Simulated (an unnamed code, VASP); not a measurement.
## SnO2: VASP beside the unnamed code

```
Sn O
1.0
     4.80234    0.00000    0.00000
     0.00000    4.80235    0.00000
     0.00000    0.00000    3.27231
Sn O
2 4
Direct
  0.50000 0.50000 0.50000
  0.00000 0.00000 0.00000
  0.27728 0.27734 0.00000
  0.77728 0.22266 0.50000
  0.22272 0.77734 0.50000
  0.72272 0.72266 0.00000
```

Alike in both runs: task single point; functional PBE; k mesh 6 × 6 × 8; occupations gaussian, width 0.05 eV; no spin polarisation.

```csv
,VASP,unnamed code
version,VASP 6.6.1,unnamed code
potentials or method,"VASP PAW PBE potentials, release 64 (Sn_d, O)","scalar-relativistic, plane waves, PAW"
plane-wave cutoff (eV),520,520
valence electrons in the cell,52,52
```

VASP gave:

| Item | Value |
| --- | --- |
| gap on the k mesh at the Fermi level (eV) | 0.22 |
| least direct gap on the mesh (eV) | 0.22 |
| pressure (GPa) | 6.3 |
| traceless stress, the component that is largest in VASP (GPa) | -7.94 |
| rms of the force components (eV/Å) | 1.821 |

Q: Which values does the unnamed code return?

A: gap on the k mesh at the Fermi level (eV): 0.23; least direct gap on the mesh (eV): 0.23; pressure (GPa): 5.9; traceless stress, the component that is largest in VASP (GPa): -7.73; rms of the force components (eV/Å): 1.800.

Atom by atom the forces differ by 0.021 eV/Å (rms over components). The functional is the same, so the differences come from potentials, cutoffs and numerics.

Cost of the runs:

|  | VASP | unnamed code |
| --- | --- | --- |
| wall time | not given | 2.4 s |
| run on | 1 core | 2 threads |
| processor | AMD EPYC 9R45 (Zen 5) | AMD EPYC 9R45 (Zen 5) |
| launch command | `mpirun -np 1 vasp_std > vasp.out` | `dft run input.yaml --threads 2 --pin off --max-ram 4096MiB --backend cpu --events-out ev --progress --plain --runs-dir out` |

Each time is that of a single run on a host shared with other jobs, which can slow it. A time includes anything else that the run computed. The unnamed code was a development build.
